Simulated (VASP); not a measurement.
Set up this calculation in VASP 6.6.1, as the native input.

| Quantity | Value |
| --- | --- |
| Task | relaxation of cell and atoms |
| Functional | PBE |
| Potentials or basis | VASP PAW PBE potentials, release 64 (Te, Mo_sv, Pt) |
| Cutoff | 600 eV |
| k mesh | 3 × 3 × 3 |
| Occupations | gaussian, width 0.1 eV |
| Spin | no spin polarisation |
| Dipole correction | no |
| Further INCAR settings | ALGO = Normal; EDIFF = 1e-06; IBRION = 2; EDIFFG = -0.04; NSW = 90; ISIF = 3 |

The structure of Te3MoPt lies in POSCAR:

```
Te3MoPt
1.0
    3.2181674300      1.8580098300      4.0108421100
   -3.2181674300      1.8580098300      4.0108421100
    0.0000000000     -3.7160196600      4.0108421100
Te Mo Pt
3 1 1
Direct
    0.5000000000      0.5000000000      0.0000000000
    0.0000000000      0.5000000000      0.5000000000
    0.5000000000      0.0000000000      0.5000000000
    0.5000000000      0.5000000000      0.5000000000
    0.0000000000      0.0000000000      0.0000000000
```

The cell was generated, and may not be a known phase.

These files were run (other wordings do the same):

INCAR

```
SYSTEM = Te3MoPt
ALGO = Normal
EDIFF = 1E-6
EDIFFG = -0.04
ENCUT = 600
GGA = PE
IBRION = 2
ISIF = 3
ISMEAR = 0
LASPH = .TRUE.
LCHARG = .FALSE.
LREAL = .FALSE.
LWAVE = .FALSE.
NELM = 60
NSW = 90
PREC = Accurate
SIGMA = 0.1
```

KPOINTS

```
k-points
0
G
  3 3 3
  0 0 0
```

Potentials or basis: VASP PAW PBE potentials, release 64 (Te, Mo_sv, Pt).

Run with:

```bash
$ cat potpaw_PBE.64/Te/POTCAR potpaw_PBE.64/Mo_sv/POTCAR potpaw_PBE.64/Pt/POTCAR > POTCAR
$ mpirun -np 1 vasp_std > vasp.out
```

Results of the run:

| Property | Result |
| --- | --- |
| Relaxed volume | 27.38 Å³/atom |
| Relaxed cell | a = 5.395 Å, b = 5.395 Å, c = 5.395 Å, α = 71.42°, β = 71.42°, γ = 71.42° |
| Space group after relaxing (to 0.1 Å) | R-3m (No. 166) |
| Energy gained by relaxing | 14.6 meV/atom |
| Ionic steps | 6 |
| Pressure after relaxing | 0.1 GPa |
| Band gap on the k mesh | zero (bands 21 and 22 overlap by 0.26 eV) |

Caveat: the k points lie up to 0.42 Å⁻¹ apart in the final cell; spin-orbit coupling is left out, which moves the levels of the heavy elements.

Run time: 2.2 min on 1 thread of Intel(R) Xeon(R) Platinum 8488C (Sapphire Rapids) (shared host), peak memory 0.35 GiB.
